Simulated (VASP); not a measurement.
Set up this calculation in VASP 6.6.1, as the native input.

* Task: single point
* Functional: PBE
* Potentials or basis: VASP PAW PBE potentials, release 64 (Dy_3, O), 4f in core
* Cutoff: 600 eV
* k mesh: 6 × 6 × 6
* Occupations: gaussian, width 0.1 eV
* Spin: no spin polarisation
* Dipole correction: no
* Mended: yes
* Further INCAR settings: ALGO = Normal; EDIFF = 1e-06; NBANDS = 18

The structure of DyO2 lies in POSCAR:

```
DyO2
1.0
    3.9932778400      0.0000000000      0.0000000000
   -1.9966389200      3.4582800500      0.0000000000
    0.0000000000      0.0000000000      2.9768790800
Dy O
1 2
Direct
    0.0000000000      0.0000000000      0.0000000000
    0.3333333300      0.6666666700      0.5000000000
    0.6666666700      0.3333333300      0.5000000000
```

The cell was built from a structure type or drawn by symmetry, and may not be a known phase.

These files were run (other wordings do the same):

INCAR

```
SYSTEM = DyO2
PREC     = Accurate       ! precision mode
ENCUT    = 600            ! plane-wave cutoff, eV
EDIFF    = 1E-6           ! SCF threshold, eV
ISMEAR   = 0              ! smearing method
SIGMA    = 0.1            ! smearing width, eV
LREAL    = .False.        ! projectors in reciprocal space
LASPH    = .True.         ! aspherical terms in the spheres
NELM     = 200            ! most SCF steps
ALGO     = Normal         ! electronic algorithm
ISIF     = 2              ! what is computed and relaxed
LWAVE    = .False.        ! write WAVECAR
LCHARG   = .False.        ! write CHGCAR
GGA      = PE             ! functional
NBANDS   = 18             ! bands
GGA_COMPAT= .False.      
LMAXMIX  = 6              ! l up to which the mixer works
```

KPOINTS

```
Automatic mesh
0
Gamma
  6 6 6
  0 0 0
```

Potentials or basis: VASP PAW PBE potentials, release 64 (Dy_3, O), 4f in core.

Command:

```sh
$ cat potpaw_PBE.64/Dy_3/POTCAR potpaw_PBE.64/O/POTCAR > POTCAR
$ mpirun -np 1 vasp_std > vasp.out
```

Results of the run:

```
Pressure               : -19.3 GPa
Band gap on the k mesh : zero (an odd number of electrons rules out a gap without spin polarisation)
```

Caveat: the cell stands under tension; spin-orbit coupling is left out, which moves the levels of the heavy elements; the 4f electrons are frozen in the core, so they carry no moment and show no levels; an odd number of electrons without spin polarisation forces a metal; a magnetic or distorted state may lie lower; the run has no spin polarisation.

Run time: 9.2 s on 1 thread of Intel(R) Xeon(R) 6975P-C (Granite Rapids) (shared host), peak memory 0.18 GiB.
